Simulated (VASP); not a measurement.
# Al2H (P-6m2) in VASP: a series of runs, part 2 of 2

VASP 6.6.1.

## Step 3: Single point, PBE

This run uses another cell than the first one, of 13.39 Å³/atom.

Contents of INCAR:

```
  PREC = Accurate
  ENCUT = 520
  EDIFF = 1E-6
  ISMEAR = 0
  SIGMA = 0.1
  LREAL = F
  LASPH = T
  NELM = 100
  ALGO = Normal
  ISIF = 2
  LWAVE = F
  LCHARG = F
  GGA = PE
  NBANDS = 10
```

Contents of KPOINTS:

```
regular mesh
0
Gamma
  12 12 18
```

Contents of POSCAR:

```
Al2H
1.0
    4.1228027159      0.0000000000      0.0000000000
   -2.0614013580      3.5704518868      0.0000000000
    0.0000000000      0.0000000000      2.7279132072
Al H
2 1
Direct
    0.0000000000      0.0000000000      0.5000000000
    0.3333333333      0.6666666667      0.0000000000
    0.6666666667      0.3333333333      0.5000000000
```

Potentials or basis: VASP PAW PBE potentials, release 64 (Al, H).

Started as:

```bash
> cat potpaw_PBE.64/Al/POTCAR potpaw_PBE.64/H/POTCAR > POTCAR
> mpirun -np 1 vasp_std > vasp.out
```

OUTCAR:

```text
PREC = Accurate
   ENCUT = 520
   EDIFF = 1E-6
   ISMEAR = 0
   LREAL = F
   LASPH = T
   NELM = 100
   ISIF = 2
   GGA = PE

 ion  position               nearest neighbor table
   1  0.000  0.000  0.500-   2 2.74   2 2.74   2 2.74   2 2.74   2 2.74   2 2.74
   2  0.333  0.667  0.000-   1 2.74   1 2.74   1 2.74   1 2.74   1 2.74   1 2.74
   3  0.667  0.333  0.500-

  LATTYP: Found a hexagonal cell.
 ALAT       =     4.1228027159
 C/A-ratio  =     0.6616647449

  Lattice vectors:

 A1 = (   4.1228027159,   0.0000000000,   0.0000000000)
 A2 = (  -2.0614013580,   3.5704518868,   0.0000000000)
 A3 = (   0.0000000000,   0.0000000000,   2.7279132072)

Analysis of symmetry for initial positions (statically):
=====================================================================
 Subroutine PRICEL returns:
 Original cell was already a primitive cell.

 Routine SETGRP: Setting up the symmetry group for a
 hexagonal supercell.

 Subroutine GETGRP returns: Found 12 space group operations
 (whereof 12 operations were pure point group operations)
 out of a pool of 24 trial point group operations.

The static configuration has the point symmetry D_3h.

Analysis of symmetry for dynamics (positions and initial velocities):
=====================================================================
 Subroutine PRICEL returns:
 Original cell was already a primitive cell.

 Routine SETGRP: Setting up the symmetry group for a
 hexagonal supercell.

 Subroutine GETGRP returns: Found 12 space group operations
 (whereof 12 operations were pure point group operations)
 out of a pool of 24 trial point group operations.

The dynamic configuration has the point symmetry D_3h.

 Subroutine INISYM returns: Found 12 space group operations
 (whereof 12 operations are pure point group operations),
 and found     1 'primitive' translations

[... 121 lines left out ...]
   GGA     = PE    functional components
   LHFCALC =     F    Hartree Fock is set to
   AEXX    =    0.0000 exact exchange contribution
   IVDW    =     0    specifies the selected vdW correction
   LEPSILON=     F    determine dielectric tensor
   LRPA    =     F    only Hartree local field effects (RPA)
 non-spin polarized calculation
 Gauss-broadening in eV      SIGMA  =   0.10
  energy-cutoff  :      520.00
  volume of cell :       40.16
 maximum number of plane-waves:      1114
 NGX is ok and might be reduce to    32

 number of electron       6.9999999 magnetization

 Free energy of the ion-electron system (eV)
  ---------------------------------------------------
  ext. energy  EPLUGINS =         0.00000000
  ---------------------------------------------------
  free energy    TOTEN  =        -9.56064166 eV

  energy without entropy =       -9.55721876  energy(sigma->0) =       -9.55893021

 E-fermi :   6.1408     XC(G=0):  -9.7944

 val. band max:        6.1404369201   @ k =   0.0000   0.0000   0.1667
 cond. band min:       6.1703108138   @ k =   0.0833   0.0000   0.2778
 fundamental gap:      0.0298738937
 Fermi energy:         6.1408063234

 k-point     1 :       0.0000    0.0000    0.0000
  band No.  band energies     occupation
      1      -4.4812      2.00000
      2       5.6414      2.00000
      3       5.6414      2.00000
      4       5.7252      2.00000
      5       7.0011      0.00000
      6       8.1327      0.00000
      7       8.1327      0.00000
      8      14.2799      0.00000
      9      15.8589      0.00000
     10      22.1365      0.00000
[... 287 lines left out ...]
 k-point    24 :       0.3333    0.0000    0.0556
  band No.  band energies     occupation
      1      -3.1610      2.00000
      2       0.5938      2.00000
      3       4.0935      2.00000
      4       4.3012      2.00000
      5      10.9567      0.00000
      6      11.9661      0.00000
      7      13.7375      0.00000
      8      14.9670      0.00000
      9      16.9427      0.00000
     10      18.3678      0.00000

 [... further k-points ...]

------------------------ aborting loop because EDIFF is reached ----------------------------------------

  FORCE on cell =-STRESS in cart. coord.  units (eV):
  Direction    XX          YY          ZZ          XY          YZ          ZX
  --------------------------------------------------------------------------------------
  -------------------------------------------------------------------------------------
  Total       -0.0144637     -0.0144637     -0.0206028      0.0000000      0.0000000      0.0000000
  in kB       -0.5770902     -0.5770902     -0.8220343      0.0000000      0.0000000      0.0000000
  external PRESSURE =      -0.6587382 kB  Pullay stress =       0.0000000 kB

 VOLUME and BASIS-vectors are now :
 -----------------------------------------------------------------------------
  energy-cutoff  :      520.00
  volume of cell :       40.16
      direct lattice vectors                 reciprocal lattice vectors
     4.122802716  0.000000000  0.000000000     0.242553445  0.140038297  0.000000000
    -2.061401358  3.570451887  0.000000000     0.000000000  0.280076593  0.000000000
     0.000000000  0.000000000  2.727913207     0.000000000  0.000000000  0.366580578

 POSITION                                       TOTAL-FORCE (eV/Angst)
 -----------------------------------------------------------------------------------
      0.00000      0.00000      1.36396        -0.000000      0.000000      0.000000
     -0.00000      2.38030      0.00000         0.000000     -0.000000      0.000000
      2.06140      1.19015      1.36396        -0.000000      0.000000      0.000000
 -----------------------------------------------------------------------------------
    total drift:                                0.000000     -0.000000      0.000000

  FREE ENERGIE OF THE ION-ELECTRON SYSTEM (eV)
  ---------------------------------------------------
  free  energy   TOTEN  =        -9.5606416572 eV

  energy  without entropy=       -9.5572187553  energy(sigma->0) =       -9.55893021
```

OSZICAR:

```text
N       E                     dE             d eps       ncg     rms          rms(c)
DAV:   1    -0.801838969506E+00   -0.80184E+00   -0.23550E+03  3800   0.501E+02
DAV:   2    -0.941087561713E+01   -0.86090E+01   -0.82917E+01  4948   0.596E+01
DAV:   3    -0.963972101693E+01   -0.22885E+00   -0.22800E+00  4790   0.873E+00
DAV:   4    -0.964121355395E+01   -0.14925E-02   -0.14924E-02  4550   0.797E-01
DAV:   5    -0.964123399608E+01   -0.20442E-04   -0.20442E-04  4734   0.959E-02    0.221E+00
DAV:   6    -0.957820930383E+01    0.63025E-01   -0.11011E-01  4252   0.124E+00    0.118E+00
DAV:   7    -0.956224253978E+01    0.15967E-01   -0.37958E-02  4288   0.873E-01    0.334E-01
DAV:   8    -0.956060834946E+01    0.16342E-02   -0.60676E-03  4284   0.429E-01    0.477E-02
DAV:   9    -0.956063595564E+01   -0.27606E-04   -0.19025E-04  4390   0.844E-02    0.432E-02
DAV:  10    -0.956064224230E+01   -0.62867E-05   -0.25311E-05  4352   0.298E-02    0.105E-02
DAV:  11    -0.956064165720E+01    0.58511E-06   -0.65291E-06  4102   0.107E-02
   1 F= -.95606417E+01 E0= -.95589302E+01  d E =-.342290E-02
```

Run time: 20 s. Hardware: 1 thread of Intel Xeon Platinum 8559C (Emerald Rapids), shared host; peak memory 0.2 GiB.

Results:

```
Free energy            : -9.5606 eV
Pressure               : -0.1 GPa
Band gap on the k mesh : zero (an odd number of electrons rules out a gap without spin polarisation)
```

## Step 4: Relaxation of cell and atoms, PBE

Contents of INCAR:

```
ALGO = Normal ; EDIFF = 1E-6
EDIFFG = -0.01 ; ENCUT = 600
GGA = PE ; IBRION = 2
ISIF = 3 ; ISMEAR = 0
LASPH = True ; LCHARG = False
LREAL = False ; LWAVE = False
NELM = 80 ; NSW = 100
PREC = Accurate ; SIGMA = 0.1
```

Contents of KPOINTS:

```
k-points
0
Gamma
  12 12 18
```

Contents of POSCAR:

```
Al2H
1.0
    4.2777773800      0.0000000000      0.0000000000
   -2.1388886900      3.7046638800      0.0000000000
    0.0000000000      0.0000000000      2.6170914400
Al H
2 1
Direct
    0.0000000000      0.0000000000      0.5000000000
    0.3333333300      0.6666666700      0.0000000000
    0.6666666700      0.3333333300      0.5000000000
```

Potentials or basis: VASP PAW PBE potentials, release 64 (Al, H).

Started as:

```bash
> cat potpaw_PBE.64/Al/POTCAR potpaw_PBE.64/H/POTCAR > POTCAR
> mpirun -np 1 vasp_std > vasp.out
```

OUTCAR:

```text
EDIFF = 1E-6
   EDIFFG = -0.01
   ENCUT = 600
   GGA = PE
   IBRION = 2
   ISIF = 3
   ISMEAR = 0
   LASPH = True
   LREAL = False
   NELM = 80
   NSW = 100
   PREC = Accurate

 ion  position               nearest neighbor table
   1  0.000  0.000  0.500-   2 2.80   2 2.80   2 2.80   2 2.80   2 2.80   2 2.80
   2  0.333  0.667  0.000-   1 2.80   1 2.80   1 2.80   1 2.80   1 2.80   1 2.80
   3  0.667  0.333  0.500-

  LATTYP: Found a hexagonal cell.
 ALAT       =     4.2777773800
 C/A-ratio  =     0.6117876662

  Lattice vectors:

 A1 = (   4.2777773800,   0.0000000000,   0.0000000000)
 A2 = (  -2.1388886900,   3.7046638800,   0.0000000000)
 A3 = (   0.0000000000,   0.0000000000,   2.6170914400)

Analysis of symmetry for initial positions (statically):
=====================================================================
 Subroutine PRICEL returns:
 Original cell was already a primitive cell.

 Routine SETGRP: Setting up the symmetry group for a
 hexagonal supercell.

 Subroutine GETGRP returns: Found 12 space group operations
 (whereof 12 operations were pure point group operations)
 out of a pool of 24 trial point group operations.

The static configuration has the point symmetry D_3h.

Analysis of symmetry for dynamics (positions and initial velocities):
=====================================================================
 Subroutine PRICEL returns:
 Original cell was already a primitive cell.

 Routine SETGRP: Setting up the symmetry group for a
 hexagonal supercell.

 Subroutine GETGRP returns: Found 12 space group operations
 (whereof 12 operations were pure point group operations)
 out of a pool of 24 trial point group operations.

The dynamic configuration has the point symmetry D_3h.

 Subroutine INISYM returns: Found 12 space group operations
 (whereof 12 operations are pure point group operations),
 and found     1 'primitive' translations

----------------------------------------------------------------------------------------

                                     Primitive cell

  volume of cell :      41.4750

  direct lattice vectors                    reciprocal lattice vectors
     4.277777380  0.000000000  0.000000000     0.233766256  0.134965011  0.000000000
    -2.138888690  3.704663880  0.000000000     0.000000000  0.269930021  0.000000000
     0.000000000  0.000000000  2.617091440     0.000000000  0.000000000  0.382103577

  length of vectors
     4.277777380  4.277777378  2.617091440     0.269930021  0.269930021  0.382103577

  position of ions in fractional coordinates (direct lattice)
     0.000000000  0.000000000  0.500000000
     0.333333330  0.666666670  0.000000000
     0.666666670  0.333333330  0.500000000

  ion indices of the primitive-cell ions
   primitive index   ion index
                 1           1
                 2           2
                 3           3

----------------------------------------------------------------------------------------

 KPOINTS: k-points

Automatic generation of k-mesh.
 Grid dimensions read from file:
 generate k-points for:   12   12   18

 Generating k-lattice:
[... 41 lines left out ...]
  0.250000  0.000000  0.055556     12.000000
  0.333333  0.000000  0.055556     12.000000
 [... further k-points ...]
   k-points           NKPTS =    190   k-points in BZ     NKDIM =    190   number of bands    NBANDS=      7
   number of dos      NEDOS =    301   number of ions     NIONS =      3
   total plane-waves  NPLWV =  31104
   dimension x,y,z NGX =    36 NGY =   36 NGZ =   24
   dimension x,y,z NGXF=    72 NGYF=   72 NGZF=   48
   ions per type =               2   1
   NGX,Y,Z   is equivalent  to a cutoff of  13.99, 13.99, 15.25 a.u.
   NGXF,Y,Z  is equivalent  to a cutoff of  27.98, 27.98, 30.49 a.u.
 SYSTEM =  unknown system
   PREC   = accura    normal or accurate (medium, high low for compatibility)
   ISTART =      0    job   : 0-new  1-cont  2-samecut
   ICHARG =      2    charge: 1-file 2-atom 10-const
   ISPIN  =      1    spin polarized calculation?
   LNONCOLLINEAR =      F non collinear calculations
   LSORBIT =      F    spin-orbit coupling
   LASPH  =      T    aspherical Exc in radial PAW
   ENCUT  =  600.0 eV  44.10 Ry    6.64 a.u.   8.54  8.54  5.23*2*pi/ulx,y,z
   NELM   =     80;   NELMIN=  2; NELMDL= -5     # of ELM steps
   EDIFF  = 0.1E-05   stopping-criterion for ELM
   LREAL  =      F    real-space projection
   EDIFFG = -.1E-01   stopping-criterion for IOM
   NSW    =    100    number of steps for IOM
   IBRION =      2    ionic relax: 0-MD 1-quasi-New 2-CG
   NFREE  =      1    steps in history (QN), initial steepest desc. (CG)
   ISIF   =      3    stress and relaxation
   ISYM   =      2    0-nonsym 1-usesym 2-fastsym
   POTIM  = 0.5000    time-step for ionic-motion
   TEBEG  =    0.0;   TEEND  =   0.0 temperature during run
   PSTRESS=    0.0 pullay stress
   NELECT =       7.0000    total number of electrons
   NUPDOWN=      -1.0000    fix difference up-down
   EMIN   =  10.00;   EMAX   =-10.00  energy-range for DOS
   EFERMI =   0.00;   METHOD = LEGACY
   ISMEAR =     0;   SIGMA  =   0.10  broadening in eV -4-tet -1-fermi 0-gaus
   EFERMI_NEDOS =   21; number of points for ismear=-14 and -15
   IALGO  =     38    algorithm
   IMIX   =      4    mixing-type and parameters
     AMIX     =   0.40;   BMIX     =  1.00
     AMIX_MAG =   1.60;   BMIX_MAG =  1.00
  volume/ion in A,a.u.               =      13.82        93.30
  Fermi-wavevector in a.u.,A,eV,Ry     =   0.904716  1.709665 11.136516  0.818511
  Thomas-Fermi vector in A             =   2.028196
   LORBIT       =      0    0 simple, 1 ext, 2 COOP (PROOUT), +10 PAW based schemes
   GGA     = PE    functional components
   LHFCALC =     F    Hartree Fock is set to
   AEXX    =    0.0000 exact exchange contribution
   IVDW    =     0    specifies the selected vdW correction
   LEPSILON=     F    determine dielectric tensor
   LRPA    =     F    only Hartree local field effects (RPA)
 conjugate gradient relaxation of ions
 non-spin polarized calculation
 Gauss-broadening in eV      SIGMA  =   0.10
  energy-cutoff  :      600.00
  volume of cell :       41.47
 maximum number of plane-waves:      1420
 NGX is ok and might be reduce to    36

--------------------------------------- Ionic step        1  -------------------------------------------

 number of electron       7.0000000 magnetization

 Free energy of the ion-electron system (eV)
  ---------------------------------------------------
  ext. energy  EPLUGINS =         0.00000000
  ---------------------------------------------------
  free energy    TOTEN  =        -9.48654327 eV

  energy without entropy =       -9.47950753  energy(sigma->0) =       -9.48302540

------------------------ aborting loop because EDIFF is reached ----------------------------------------

  FORCE on cell =-STRESS in cart. coord.  units (eV):
  Direction    XX          YY          ZZ          XY          YZ          ZX
  --------------------------------------------------------------------------------------
  -------------------------------------------------------------------------------------
  Total       -1.0858390     -1.0858390      1.1570814      0.0000000      0.0000000      0.0000000
  in kB      -41.9459590    -41.9459590     44.6980549      0.0000000      0.0000000      0.0000000
  external PRESSURE =     -13.0646210 kB  Pullay stress =       0.0000000 kB
[... 172 lines left out ...]
--------------------------------------- Ionic step        6  -------------------------------------------

 number of electron       7.0000000 magnetization

 Free energy of the ion-electron system (eV)
  ---------------------------------------------------
  ext. energy  EPLUGINS =         0.00000000
  ---------------------------------------------------
  free energy    TOTEN  =        -9.56093945 eV

  energy without entropy =       -9.55751675  energy(sigma->0) =       -9.55922810

 E-fermi :   6.1420     XC(G=0):  -9.7949

 val. band max:        6.1415796682   @ k =   0.0000   0.0000   0.1667
 cond. band min:       6.1715474287   @ k =   0.0833   0.0000   0.2778
 fundamental gap:      0.0299677605
 Fermi energy:         6.1420493145

 k-point     1 :       0.0000    0.0000    0.0000
  band No.  band energies     occupation
      1      -4.4809      2.00000
      2       5.6425      2.00000
      3       5.6425      2.00000
      4       5.7266      2.00000
      5       7.0028      0.00000
      6       8.1340      0.00000
      7       8.1340      0.00000
[... 221 lines left out ...]
 k-point    24 :       0.3333    0.0000    0.0556
  band No.  band energies     occupation
      1      -3.1606      2.00000
      2       0.5946      2.00000
      3       4.0946      2.00000
      4       4.3021      2.00000
      5      10.9584      0.00000
      6      11.9678      0.00000
      7      13.7395      0.00000

 [... further k-points ...]
[... 5 lines left out ...]
  --------------------------------------------------------------------------------------
  -------------------------------------------------------------------------------------
  Total       -0.0038471     -0.0038471     -0.0127033      0.0000000     -0.0000000     -0.0000000
  in kB       -0.1535192     -0.1535192     -0.5069249      0.0000000     -0.0000000     -0.0000000
  external PRESSURE =      -0.2713211 kB  Pullay stress =       0.0000000 kB
[... 18 lines left out ...]
  FREE ENERGIE OF THE ION-ELECTRON SYSTEM (eV)
  ---------------------------------------------------
  free  energy   TOTEN  =        -9.5609394483 eV

  energy  without entropy=       -9.5575167519  energy(sigma->0) =       -9.55922810

 reached required accuracy - stopping structural energy minimisation
```

It took 68 s on 1 thread of Intel Xeon Platinum 8559C (Emerald Rapids), shared host; peak memory 0.22 GiB.

What came out:

* Free energy: -9.5609 eV
* Relaxed volume: 13.38 Å³/atom
* Relaxed cell: a = 4.123 Å, b = 4.123 Å, c = 2.728 Å, α = 90.00°, β = 90.00°, γ = 120.00°
* Space group after relaxing (to 0.1 Å): P-6m2 (No. 187)
* Energy gained by relaxing: 24.8 meV/atom
* Ionic steps: 6
* Pressure after relaxing: 0.0 GPa
* Band gap on the k mesh: zero (an odd number of electrons rules out a gap without spin polarisation)

The path:
```tsv
step	energy change (eV)	largest force (eV/Å)	pressure (GPa)	volume (Å³)
1	0.0000	0.0000	-1.31	41.47
2	-0.0514	0.0000	-0.70	40.78
3	-0.0722	0.0000	-0.02	40.21
4	-0.0742	0.0000	0.37	39.93
5	-0.0742	0.0000	0.32	39.97
6	-0.0744	0.0000	-0.03	40.15
```

Final structure:
```
Al H
1.0
     4.12259    0.00000    0.00000
    -2.06130    3.57027    0.00000
     0.00000    0.00000    2.72778
Al H
2 1
Direct
  0.00000 0.00000 0.50000
  0.33333 0.66667 0.00000
  0.66667 0.33333 0.50000
```

## Step 5: Overview

```tsv
task	cell	k mesh	cutoff (eV)	gap on the mesh (eV)	pressure (GPa)
single point	a = 4.278, b = 4.278, c = 2.617 Å, angles 90.0, 90.0, 120.0°, 3 atoms	6 × 6 × 6	520	none	-1.3
single point	a = 4.123, b = 4.123, c = 2.728 Å, angles 90.0, 90.0, 120.0°, 3 atoms	12 × 12 × 18	520	none	-0.1
relaxation of cell and atoms	relaxed from a = 4.278, b = 4.278, c = 2.617 Å, angles 90.0, 90.0, 120.0°, 3 atoms	12 × 12 × 18	600	none	0.0
```

Alike in all rows: level PBE; potentials or basis VASP PAW PBE potentials, release 64 (Al, H); no spin polarisation; smearing gaussian 0.1 eV.

Caveats: some runs use coarse meshes.

Absolute energies hang on the potentials; compare differences alone.

The gap in the log of VASP goes by the Fermi energy; the results here count the filled bands.